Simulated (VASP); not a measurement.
Write the native input for VASP 6.6.1 that does the following.

| Quantity | Value |
| --- | --- |
| Task | single point |
| Functional | PBE |
| Potentials or basis | VASP PAW PBE potentials, release 64 (Ho_3, Nb_sv, I), 4f in core |
| Cutoff | 500 eV |
| k mesh | 4 × 4 × 2 |
| Occupations | gaussian, width 0.2 eV |
| Spin | no spin polarisation |
| Dipole correction | no |
| Further INCAR settings | ALGO = Normal; EDIFF = 1e-06; NBANDS = 66 |

The structure of HoNb3I lies in POSCAR:

```
HoNb3I
1.0
    5.0352891052      0.0000000000      0.0000000000
    0.0000000000      5.0352891052      0.0000000000
    0.0000000000      0.0000000000     10.0705782104
Ho Nb I
2 6 2
Direct
    1.0000000000      0.0000000000      0.0000000000
    1.0000000000      0.0000000000      0.5000000000
    0.5000000000      0.0000000000      0.5000000000
    0.5000000000      0.0000000000      1.0000000000
    0.0000000000      0.5000000000      0.5000000000
    0.0000000000      0.5000000000      0.0000000000
    0.0000000000      0.0000000000      0.2500000000
    0.0000000000      0.0000000000      0.7500000000
    0.5000000000      0.5000000000      0.2500000000
    0.5000000000      0.5000000000      0.7500000000
```

The input as run:

INCAR

```
PREC = Accurate
ENCUT = 500
EDIFF = 1E-6
ISMEAR = 0
SIGMA = 0.2
LREAL = False
LASPH = True
NELM = 200
ALGO = Normal
ISIF = 2
LWAVE = False
LCHARG = False
GGA = PE
NBANDS = 66
GGA_COMPAT = False
LMAXMIX = 6
```

KPOINTS

```
regular mesh
0
Gamma
  4 4 2
```

Potentials or basis: VASP PAW PBE potentials, release 64 (Ho_3, Nb_sv, I), 4f in core.

Launch:

```bash
$ cat potpaw_PBE.64/Ho_3/POTCAR potpaw_PBE.64/Nb_sv/POTCAR potpaw_PBE.64/I/POTCAR > POTCAR
$ mpirun -np 1 vasp_std > vasp.out
```

It gave:

* Pressure: 2.4 GPa
* Band gap on the k mesh: zero (bands 55 and 56 overlap by 1.03 eV)

Caveat: spin-orbit coupling is left out, which moves the levels of the heavy elements; the 4f electrons are frozen in the core, so they carry no moment and show no levels; the run has no spin polarisation.

Run time: 11 min on 1 thread of Intel(R) Xeon(R) Platinum 8259CL CPU @ 2.50GHz (Skylake/Cascade Lake), on a shared host, peak memory 0.46 GiB.
